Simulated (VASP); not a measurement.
Here is a VASP 6.6.1 calculation.

The input INCAR:

```
PREC = Accurate ; ENCUT = 520
EDIFF = 1E-7 ; ISMEAR = 0
SIGMA = 0.2 ; LREAL = False
LASPH = True ; NELM = 60
ALGO = Fast ; ISIF = 2
LWAVE = False ; LCHARG = False
GGA = PE ; NBANDS = 50
```

The input KPOINTS:

```
Automatic mesh
0
Gamma
  4 4 3
```

POSCAR

```
GaMo
1.0
    4.4890586384      0.0000000000      0.0000000000
    0.0000000000      4.4890586384      0.0000000000
    0.0000000000      0.0000000000      5.5487711205
Ga Mo
3 3
Direct
    0.5000000000      0.0000000000      0.2023151248
    0.0000000000      0.5000000000      0.2023151248
    0.5000000000      0.5000000000      0.4391181638
    0.5000000000      0.0000000000      0.7019727417
    0.0000000000      0.5000000000      0.7019727417
    0.5000000000      0.5000000000      0.9376297033
```

Potentials or basis: VASP PAW PBE potentials, release 64 (Ga_d, Mo_sv).

The run is started by

```console
$ cat potpaw_PBE.64/Ga_d/POTCAR potpaw_PBE.64/Mo_sv/POTCAR > POTCAR
$ mpirun -np 1 vasp_std > vasp.out
```

**Question.** Estimate the largest force.

**Answer.** 0.065 eV/Å.

**Question.** Estimate the pressure.

**Answer.** 0.6 GPa.

**Question.** Predict the band gap on the k mesh.

**Answer.** Zero (an odd number of electrons rules out a gap without spin polarisation).

Stress tensor (GPa, compression positive):
```
0.50 0.00 0.00
0.00 0.50 0.00
0.00 0.00 0.84
```

Caveat: the k points lie up to 0.38 Å⁻¹ apart, too coarse for converged energies and pressures of a metal.

Cost: the PBE single point behind this (6 atoms in its input) needed 93 s of wall time on one MPI rank of Intel Xeon Platinum 8488C (Sapphire Rapids). The host was shared with other jobs, which can slow a run.
